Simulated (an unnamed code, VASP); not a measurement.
# GaP in VASP and in the unnamed code

File POSCAR:

```
GaP
1.0
    0.0000000000      2.5645584377      3.0774701252
    2.5645584377      0.0000000000      3.0774701252
    2.5645584377      2.5645584377      0.0000000000
Ga P
1 1
Direct
    0.0000000000      0.0000000000      0.0000000000
    0.7500000000      0.7500000000      0.7500000000
```

Contents of INCAR.step1:

```
PREC = Accurate
ENCUT = 520
ISMEAR = 0
SIGMA = 0.05
LREAL = False
LASPH = True
NELM = 80
NBANDS = 16
GGA = PE
ALGO = Normal
EDIFF = 1E-4
LWAVE = True
LCHARG = False
```

The input INCAR.step2:

```
PREC = Accurate
ENCUT = 520
EDIFF = 1E-6
ISMEAR = 0
SIGMA = 0.05
LREAL = False
LASPH = True
NELM = 80
ALGO = Normal
ISIF = 2
LWAVE = False
LCHARG = False
METAGGA = R2SCAN
LMIXTAU = True
NBANDS = 16
ISTART = 1
```

File KPOINTS:

```
Automatic mesh
0
Gamma
  10 10 10
```

Input for the unnamed code:

```yaml
crystal:
  lattice:
    - [0.0, 2.5645584377, 3.0774701252]
    - [2.5645584377, 0.0, 3.0774701252]
    - [2.5645584377, 2.5645584377, 0.0]
  atoms:
    - { symbol: Ga, position: [0.0, 0.0, 0.0] }
    - { symbol: P, position: [0.75, 0.75, 0.75] }
basis:
  ecutwfc: 500
kpoints:
  mp_grid: { grid: [10, 10, 10] }
hamiltonian:
  xc: r2scan
scf:
  occupations: { method: gaussian, width: 0.05 }
output:
  forces: true
  stress: true
  eigenvalues: true
```

Alike in both runs: task single point; functional r2SCAN; k mesh 10 × 10 × 10; occupations gaussian, width 0.05 eV; no spin polarisation.

|  | VASP | unnamed code |
| --- | --- | --- |
| version | VASP 6.6.1 | unnamed code |
| potentials or method | VASP PAW PBE potentials, release 64 (Ga_d, P) | scalar-relativistic, plane waves, PAW |
| plane-wave cutoff (eV) | 520 | 500 |
| valence electrons in the cell | 18 | 18 |

```tsv
	VASP	unnamed code	unnamed code less VASP
gap on the k mesh at the Fermi level (eV)	0.83	0.83	+0.001
least direct gap on the mesh (eV)	1.46	1.48	+0.020
pressure (GPa)	-0.5	-0.4	+0.04
traceless stress, the component that is largest in VASP (GPa)	-13.17	-13.15	+0.022
```

VASP's potentials were made for PBE, not for r2SCAN.

Run times:

|  | VASP | unnamed code |
| --- | --- | --- |
| wall time | not given | 26 s |
| run on | 1 core | 1 thread |
| processor | Intel Xeon 6975P-C (Granite Rapids) | Intel Xeon at 2.5 GHz (Skylake/Cascade Lake) |
| launch command | `mpirun -np 1 vasp_std > vasp.out` | `dft run input.yaml --threads 1 --pin off --max-ram 2560MiB --backend cpu --events-out ev --progress --plain --runs-dir out` |

Each time is that of a single run on a host shared with other jobs, which can slow it. A time includes anything else that the run computed. The unnamed code was a development build. These times show the scale of the cost.
